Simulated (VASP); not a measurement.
# Hf3H8 in VASP: further runs, part 2 of 2

VASP 6.6.1.

## Step 3: Single point, PBE

Contents of INCAR:

```
PREC = Accurate ; ENCUT = 520
EDIFF = 1E-6 ; ISMEAR = 0
SIGMA = 0.2 ; LREAL = False
LASPH = True ; NELM = 60
ALGO = Normal ; ISIF = 2
LWAVE = False ; LCHARG = True
GGA = PE ; LELF = True
LVHAR = True ; NBANDS = 30
```

Contents of KPOINTS:

```
regular mesh
0
Gamma
  6 6 6
```

Contents of POSCAR:

```
Hf3H8
1.0
    4.6542751000      0.0000000000      0.0000000000
    0.0000000000      4.6542751000      0.0000000000
    0.0000000000      0.0000000000      4.6542751000
Hf H
3 8
Direct
    0.5000000000      0.0000000000      0.0000000000
    0.0000000000      0.5000000000      0.0000000000
    0.0000000000      0.0000000000      0.5000000000
    0.7452130000      0.7452130000      0.7452130000
    0.2547870000      0.2547870000      0.7452130000
    0.2547870000      0.7452130000      0.2547870000
    0.7452130000      0.2547870000      0.2547870000
    0.7452130000      0.7452130000      0.2547870000
    0.2547870000      0.2547870000      0.2547870000
    0.7452130000      0.2547870000      0.7452130000
    0.2547870000      0.7452130000      0.7452130000
```

Potentials or basis: VASP PAW PBE potentials, release 64 (Hf_pv, H).

Run with:

```bash
> cat potpaw_PBE.64/Hf_pv/POTCAR potpaw_PBE.64/H/POTCAR > POTCAR
> mpirun -np 1 vasp_std > vasp.out
```

Wall time 65 s (1 thread of Intel Xeon 8259CL, shared host); peak memory 0.22 GiB.

Results (log left out):

```
Free energy            : -60.8174 eV
Pressure               : -0.6 GPa
Largest force          : 0.015 eV/Å
Band gap on the k mesh : zero (bands 19 and 20 overlap by 1.59 eV)
```

Forces in eV/Å, atoms in the order of the input:
```
Hf   0.000  0.000  0.000
Hf   0.000  0.000  0.000
Hf   0.000  0.000  0.000
H    0.009  0.009  0.009
H   -0.009 -0.009  0.009
H   -0.009  0.009 -0.009
H    0.009 -0.009 -0.009
H    0.009  0.009 -0.009
H   -0.009 -0.009 -0.009
H    0.009 -0.009  0.009
H   -0.009  0.009  0.009
```

Levels at points of the mesh, in eV from the Fermi level:
```tsv
k point	band 17	band 18	band 19	band 20	band 21	band 22
(0.00, 0.00, 0.00)	-3.01	-1.85	-1.85	0.41	1.75	1.75
(0.50, 0.00, 0.00)	-2.76	-1.85	-0.10	0.52	1.16	1.82
(0.50, 0.50, 0.00)	-3.67	-0.28	-0.28	0.56	2.00	2.00
(0.50, 0.50, 0.50)	-3.82	0.55	0.55	0.55	1.87	1.87
```

Caveat: spin-orbit coupling is left out, which moves the levels of the heavy elements.

## Step 4: Single point, PBE

Contents of INCAR:

```
SYSTEM = Hf3H8
PREC = Accurate
ENCUT = 520
EDIFF = 1E-6
ISMEAR = 0
SIGMA = 0.1
LREAL = .FALSE.
LASPH = .TRUE.
NELM = 60
ALGO = Normal
ISIF = 2
LWAVE = .FALSE.
LCHARG = .FALSE.
GGA = PE
NBANDS = 30
```

Contents of KPOINTS:

```
regular mesh
0
G
  8 8 8
  0 0 0
```

POSCAR is that of step 3.

Run with:

```bash
> cat potpaw_PBE.64/Hf_pv/POTCAR potpaw_PBE.64/H/POTCAR > POTCAR
> mpirun -np 1 vasp_std > vasp.out
```

It took 1.7 min on 1 thread of Intel Xeon 8259CL, shared host; peak memory 0.25 GiB.

The run converged. Its results:

```
Free energy            : -60.7921 eV
Pressure               : -0.7 GPa
Largest force          : 0.013 eV/Å
Band gap on the k mesh : zero (bands 19 and 20 overlap by 1.71 eV)
```

Forces on the atoms (eV/Å):
```
Hf   0.000  0.000  0.000
Hf   0.000  0.000  0.000
Hf   0.000  0.000  0.000
H    0.007  0.007  0.007
H   -0.007 -0.007  0.007
H   -0.007  0.007 -0.007
H    0.007 -0.007 -0.007
H    0.007  0.007 -0.007
H   -0.007 -0.007 -0.007
H    0.007 -0.007  0.007
H   -0.007  0.007  0.007
```

Levels at points of the mesh, in eV from the Fermi level:
```
           k point  band 17  band 18  band 19  band 20  band 21  band 22
(0.00, 0.00, 0.00)    -3.01    -1.84    -1.84     0.41     1.75     1.75
(0.50, 0.00, 0.00)    -2.75    -1.85    -0.10     0.52     1.16     1.82
(0.50, 0.50, 0.00)    -3.67    -0.28    -0.28     0.56     2.00     2.00
(0.50, 0.50, 0.50)    -3.82     0.55     0.55     0.55     1.88     1.88
```

Caveat: spin-orbit coupling is left out, which moves the levels of the heavy elements.

## Step 5: Relaxation of cell and atoms, PBE

Contents of INCAR:

```
SYSTEM = Hf3H8
ALGO     = Normal         ! electronic algorithm
EDIFF    = 1E-6           ! SCF threshold, eV
EDIFFG   = -0.01          ! ionic threshold
ENCUT    = 600            ! plane-wave cutoff, eV
GGA      = PE             ! functional
IBRION   = 2              ! ionic algorithm
ISIF     = 3              ! what is computed and relaxed
ISMEAR   = 0              ! smearing method
LASPH    = .TRUE.         ! aspherical terms in the spheres
LCHARG   = .FALSE.        ! write CHGCAR
LREAL    = .FALSE.        ! projectors in reciprocal space
LWAVE    = .FALSE.        ! write WAVECAR
NELM     = 60             ! most SCF steps
NSW      = 100            ! ionic steps
PREC     = Accurate       ! precision mode
SIGMA    = 0.1            ! smearing width, eV
```

Contents of KPOINTS:

```
k-points
0
G
  8 8 8
  0 0 0
```

POSCAR is that of step 4.

Run with:

```bash
> cat potpaw_PBE.64/Hf_pv/POTCAR potpaw_PBE.64/H/POTCAR > POTCAR
> mpirun -np 1 vasp_std > vasp.out
```

Wall time 3.1 min (1 thread of Intel Xeon 8259CL, shared host); peak memory 0.3 GiB.

It converged, with:

| Item | Value |
| --- | --- |
| Free energy | -60.7987 eV |
| Relaxed volume | 9.12 Å³/atom |
| Relaxed cell | a = 4.647 Å, b = 4.647 Å, c = 4.647 Å, α = 90.00°, β = 90.00°, γ = 90.00° |
| Space group after relaxing (to 0.1 Å) | Pm-3m (No. 221) |
| Energy gained by relaxing | 0.1 meV/atom |
| Ionic steps | 2 |
| Pressure after relaxing | 0.0 GPa |
| Band gap on the k mesh | zero (bands 19 and 20 overlap by 1.71 eV) |

Forces on the atoms (eV/Å):
```
Hf   0.000  0.000  0.000
Hf   0.000  0.000  0.000
Hf   0.000  0.000  0.000
H   -0.001 -0.001 -0.001
H    0.001  0.001 -0.001
H    0.001 -0.001  0.001
H   -0.001  0.001  0.001
H   -0.001 -0.001  0.001
H    0.001  0.001  0.001
H   -0.001  0.001 -0.001
H    0.001 -0.001 -0.001
```

Step by step:
```tsv
step	energy change (eV)	largest force (eV/Å)	pressure (GPa)	volume (Å³)
1	0.0000	0.0133	-0.57	100.82
2	-0.0008	0.0021	0.03	100.35
```

Final structure:
```yaml
crystal:
  lattice:
    - [4.64693, 0.00000, 0.00000]
    - [0.00000, 4.64693, 0.00000]
    - [0.00000, 0.00000, 4.64693]
  atoms:
    - { symbol: Hf, position: [0.50000, 0.00000, 0.00000] }
    - { symbol: Hf, position: [0.00000, 0.50000, 0.00000] }
    - { symbol: Hf, position: [0.00000, 0.00000, 0.50000] }
    - { symbol: H, position: [0.74529, 0.74529, 0.74529] }
    - { symbol: H, position: [0.25471, 0.25471, 0.74529] }
    - { symbol: H, position: [0.25471, 0.74529, 0.25471] }
    - { symbol: H, position: [0.74529, 0.25471, 0.25471] }
    - { symbol: H, position: [0.74529, 0.74529, 0.25471] }
    - { symbol: H, position: [0.25471, 0.25471, 0.25471] }
    - { symbol: H, position: [0.74529, 0.25471, 0.74529] }
    - { symbol: H, position: [0.25471, 0.74529, 0.74529] }
```

Levels at points of the mesh, in eV from the Fermi level:
```tsv
k point	band 15	band 16	band 17	band 18	band 19	band 20	band 21	band 22	band 23	band 24
(0.00, 0.00, 0.00)	-3.92	-3.92	-3.03	-1.85	-1.85	0.42	1.76	1.76	1.76	4.18
(0.50, 0.00, 0.00)	-4.21	-4.21	-2.76	-1.86	-0.10	0.52	1.16	1.84	2.12	2.12
(0.50, 0.50, 0.00)	-4.71	-3.67	-3.67	-0.28	-0.28	0.56	2.01	2.01	2.03	2.48
(0.50, 0.50, 0.50)	-3.82	-3.82	-3.82	0.56	0.56	0.56	1.89	1.89	1.89	2.86
```

Caveat: spin-orbit coupling is left out, which moves the levels of the heavy elements.

## Step 6: Single point, PBE

Contents of INCAR:

```
SYSTEM = Hf3H8
PREC = Accurate
ENCUT = 520
EDIFF = 1E-6
ISMEAR = 0
SIGMA = 0.2
LREAL = .False.
LASPH = .True.
NELM = 60
ALGO = Normal
ISIF = 2
LWAVE = .False.
LCHARG = .False.
GGA = PE
NBANDS = 30
```

Contents of KPOINTS:

```
regular mesh
0
Gamma
  6 6 6
  0 0 0
```

Contents of POSCAR:

```
Hf3H8
1.0
    4.6565902812     -0.0002286557      0.0003471658
   -0.0002267008      4.6562821440     -0.0002619210
    0.0003418327     -0.0002565421      4.6556648848
Hf H
3 8
Direct
    0.5000120454      0.0000025315      0.0000019254
   -0.0000053878      0.5000185002     -0.0000035981
    0.0000000783      0.0000065957      0.5000120438
    0.7454132938      0.7454421261      0.7454276522
    0.2545686376      0.2545622656      0.7454204517
    0.2546150506      0.7453710391      0.2546318507
    0.7454559844      0.2545167054      0.2545273473
    0.7453946721      0.7454074676      0.2546181874
    0.2545821021      0.2545798695      0.2545654741
    0.7453492116      0.2546730499      0.7453704990
    0.2546143119      0.7454198496      0.7454281665
```

Potentials or basis: VASP PAW PBE potentials, release 64 (Hf_pv, H).

Run with:

```bash
> cat potpaw_PBE.64/Hf_pv/POTCAR potpaw_PBE.64/H/POTCAR > POTCAR
> mpirun -np 1 vasp_std > vasp.out
```

It took 5.4 min on 1 thread of Intel Xeon 8259CL, shared host; peak memory 0.39 GiB.

It converged, with:

```
Free energy            : -60.8172 eV
Pressure               : -0.7 GPa
Largest force          : 0.014 eV/Å
Band gap on the k mesh : zero (bands 19 and 20 overlap by 1.59 eV)
```

Forces in eV/Å, atoms in the order of the input:
```
Hf  -0.001  0.000  0.000
Hf   0.001 -0.001  0.000
Hf   0.000  0.000  0.000
H    0.008  0.006  0.008
H   -0.006 -0.008  0.008
H   -0.008  0.008 -0.008
H    0.008 -0.007 -0.006
H    0.007  0.008 -0.008
H   -0.008 -0.006 -0.008
H    0.008 -0.009  0.008
H   -0.009  0.008  0.006
```

Levels at points of the mesh, in eV from the Fermi level:
```csv
k point,band 15,band 16,band 17,band 18,band 19,band 20,band 21,band 22,band 23,band 24
"(0.00, 0.00, 0.00)",-3.93,-3.93,-3.01,-1.84,-1.84,0.41,1.74,1.75,1.75,4.15
"(0.50, 0.00, 0.00)",-4.22,-4.22,-2.75,-1.85,-0.10,0.52,1.15,1.82,2.10,2.11
"(0.00, 0.50, 0.00)",-4.22,-4.22,-2.75,-1.85,-0.10,0.52,1.15,1.82,2.10,2.10
"(0.50, 0.50, 0.00)",-4.69,-3.67,-3.67,-0.28,-0.27,0.56,2.00,2.00,2.01,2.46
"(0.00, 0.00, 0.50)",-4.22,-4.22,-2.75,-1.85,-0.10,0.52,1.15,1.82,2.10,2.10
"(0.50, 0.00, 0.50)",-4.69,-3.67,-3.67,-0.28,-0.27,0.56,2.00,2.00,2.01,2.46
"(0.00, 0.50, 0.50)",-4.69,-3.67,-3.67,-0.28,-0.27,0.56,2.00,2.00,2.01,2.46
"(0.50, 0.50, 0.50)",-3.82,-3.82,-3.82,0.55,0.55,0.55,1.87,1.87,1.87,2.84
```

Caveat: spin-orbit coupling is left out, which moves the levels of the heavy elements.

## Step 7: Summary

```csv
task,cell,k mesh,cutoff (eV),smearing,gap on the mesh (eV),pressure (GPa),largest force (eV/Å)
single point,"a = 4.654 Å, 11 atoms, atomic positions A",4 × 4 × 4,520,gaussian 0.1 eV,none,-0.8,-
single point,"a = 4.654 Å, 11 atoms, atomic positions A",6 × 6 × 6,520,gaussian 0.2 eV,none,-0.6,0.02
single point,"a = 4.654 Å, 11 atoms, atomic positions A",8 × 8 × 8,520,gaussian 0.1 eV,none,-0.7,0.01
relaxation of cell and atoms,"relaxed from a = 4.654 Å, 11 atoms, atomic positions A",8 × 8 × 8,600,gaussian 0.1 eV,none,0.0,-
single point,"a = 4.657, b = 4.656, c = 4.656 Å, 11 atoms, atomic positions B",6 × 6 × 6,520,gaussian 0.2 eV,none,-0.7,0.01
```

Alike in all rows: level PBE; potentials or basis VASP PAW PBE potentials, release 64 (Hf_pv, H); no spin polarisation.

Caveats: spin-orbit coupling is left out, which moves the levels of the heavy elements.

Total energies depend on the potentials used, so only differences within one code and one set of settings carry meaning.
